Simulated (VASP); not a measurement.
**In3GaAs4: single point with r2SCAN**

In3GaAs4:

```
Ga In As
1.0
     5.95705    0.00000    0.00000
     0.00000    5.95705    0.00000
     0.00000    0.00000    5.95705
Ga In As
1 3 4
Direct
  0.00000 0.00000 0.00000
  0.00000 0.50000 0.50000
  0.50000 0.00000 0.50000
  0.50000 0.50000 0.00000
  0.23981 0.23981 0.23981
  0.23981 0.76019 0.76019
  0.76019 0.23981 0.76019
  0.76019 0.76019 0.23981
```

| Item | Value |
| --- | --- |
| Program | VASP 6.6.1 |
| Task | single point |
| Functional | r2SCAN |
| Potentials or basis | VASP PAW PBE potentials, release 64 (Ga_d, In_d, As) |
| Cutoff | 520 eV |
| k mesh | 4 × 4 × 4 |
| Occupations | gaussian, width 0.01 eV |
| Spin | non-collinear spin, zero start, spin-orbit coupling |
| Starting moments | [[0.0, 0.0, 0.0], [0.0, 0.0, 0.0], [0.0, 0.0, 0.0], [0.0, 0.0, 0.0], [0.0, 0.0, 0.0], [0.0, 0.0, 0.0], [0.0, 0.0, 0.0], [0.0, 0.0, 0.0]] μB |

```json
{"Pressure": "1.3 GPa", "Largest force": "0.037 eV/Å", "Net moment": "0.00 μB per cell", "Valence electrons inside the program's atomic spheres": "Ga 11.58; In 11.50; As 2.85"}
```

Forces on the atoms (eV/Å):
```
Ga   0.000  0.000  0.000
In   0.000  0.000  0.000
In   0.000  0.000  0.000
In   0.000  0.000  0.000
As  -0.021 -0.021 -0.021
As  -0.021  0.021  0.021
As   0.021 -0.021  0.021
As   0.021  0.021 -0.021
```

Moments on the atoms (μB; x, y, z):
```
Ga  0.00 0.00 0.00
In  0.00 0.00 0.00
In  0.00 0.00 0.00
In  0.00 0.00 0.00
As  0.00 0.00 0.00
As  0.00 0.00 0.00
As  0.00 0.00 0.00
As  0.00 0.00 0.00
```

Run time: 16 min on 4 MPI ranks on Oxide Virtual Turin-like Processor, with other jobs on the host, peak memory 1.2 GiB a rank.

Caveat: the PAW data sets were made with another functional, which shifts forces and pressure a little.
